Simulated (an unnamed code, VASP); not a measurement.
One calculation of Ta3H, two programs

The input INCAR:

```
SYSTEM = Ta3H
ALGO = Normal
DIPOL = 0.5 0.5 0.312
EDIFF = 1E-6
ENCUT = 520
GGA = CA
IDIPOL = 3
ISIF = 2
ISMEAR = 0
LASPH = .TRUE.
LCHARG = .TRUE.
LDIPOL = .TRUE.
LELF = .TRUE.
LREAL = .FALSE.
LVACPOTAV = .TRUE.
LVHAR = .TRUE.
LWAVE = .FALSE.
NBANDS = 44
NELM = 100
PREC = Accurate
SIGMA = 0.1
```

Contents of KPOINTS:

```
k-points
0
G
  6 6 1
  0 0 0
```

The input POSCAR:

```
Ta3H
1.0
    4.6002247492      0.0000000000      0.0000000000
   -2.3001123746      3.9839114959      0.0000000000
    0.0000000000      0.0000000000     22.4017722044
Ta H
6 2
Direct
    0.6666666667      0.3333333333      0.1785573018
    0.3333333333      0.6666666667      0.2204743848
    0.0000000000      0.0000000000      0.2623914678
    0.6666666667      0.3333333333      0.3016814391
    0.3333333333      0.6666666667      0.3385386112
    0.0000000000      0.0000000000      0.3750494438
    0.2626846112      0.6666666667      0.4094217243
    0.4039820555      0.6666666667      0.4094217243
```

Input for the unnamed code:

```yaml
crystal:
  lattice:
    - [4.6002247492, 0.0, 0.0]
    - [-2.3001123746, 3.9839114959, 0.0]
    - [0.0, 0.0, 22.4017722044]
  atoms:
    - { symbol: Ta, position: [0.6666666667, 0.3333333333, 0.1785573018] }
    - { symbol: Ta, position: [0.3333333333, 0.6666666667, 0.2204743848] }
    - { symbol: Ta, position: [0.0, 0.0, 0.2623914678] }
    - { symbol: Ta, position: [0.6666666667, 0.3333333333, 0.3016814391] }
    - { symbol: Ta, position: [0.3333333333, 0.6666666667, 0.3385386112] }
    - { symbol: Ta, position: [0.0, 0.0, 0.3750494438] }
    - { symbol: H, position: [0.2626846112, 0.6666666667, 0.4094217243] }
    - { symbol: H, position: [0.4039820555, 0.6666666667, 0.4094217243] }
basis:
  ecutwfc: 420
kpoints:
  mp_grid: { grid: [6, 6, 1] }
hamiltonian:
  xc: lda
  pseudopotentials: { kind: paw, paw: { folder: soft_1 } }
scf:
  occupations: { method: gaussian, width: 0.1 }
output:
  forces: true
  eigenvalues: true
efield:
  axis: 3
  dipole_correction: true
  ramp_width: 0.04
```

Alike in both runs: task single point; functional LDA; k mesh 6 × 6 × 1; occupations gaussian, width 0.1 eV; no spin polarisation.

```csv
,VASP,unnamed code
version,VASP 6.6.1,unnamed code
potentials or method,"VASP PAW LDA potentials, release 64 (Ta_pv, H)","scalar-relativistic, plane waves, PAW"
plane-wave cutoff (eV),520,420
valence electrons in the cell,68,80
```

|  | VASP | unnamed code | unnamed code less VASP |
| --- | --- | --- | --- |
| gap on the k mesh at the Fermi level (eV) | none | none | - |
| rms of the force components (eV/Å) | 3.141 | 3.118 | -0.0224 |
| work function, face that differs most (eV) | 3.22 | 3.21 | -0.007 |

The unnamed code warns that its potentials were made for another functional, while VASP's fit it. LDA's correlation is that of Perdew and Zunger in VASP and of Perdew and Wang (1992) in the unnamed code. Atom by atom the forces differ by 0.033 eV/Å (rms over components). A gap of «none» marks a metal or a gap that the smearing closes. VASP's potentials hold 68 valence electrons a cell and the unnamed code's 80, so a difference there can come from the potentials and not from the codes.

Neither program's run includes spin-orbit coupling.

How long it took:

- unnamed code: 34 s of wall time on 1 thread of an Arm Neoverse V2, started by `dft run input.yaml --threads 1 --pin off --max-ram 3072MiB --backend cpu --events-out ev --progress --plain --runs-dir out`.

Each run was timed once on a host shared with other jobs, which can slow it. A time includes anything else that the run computed. The unnamed code was a development build.
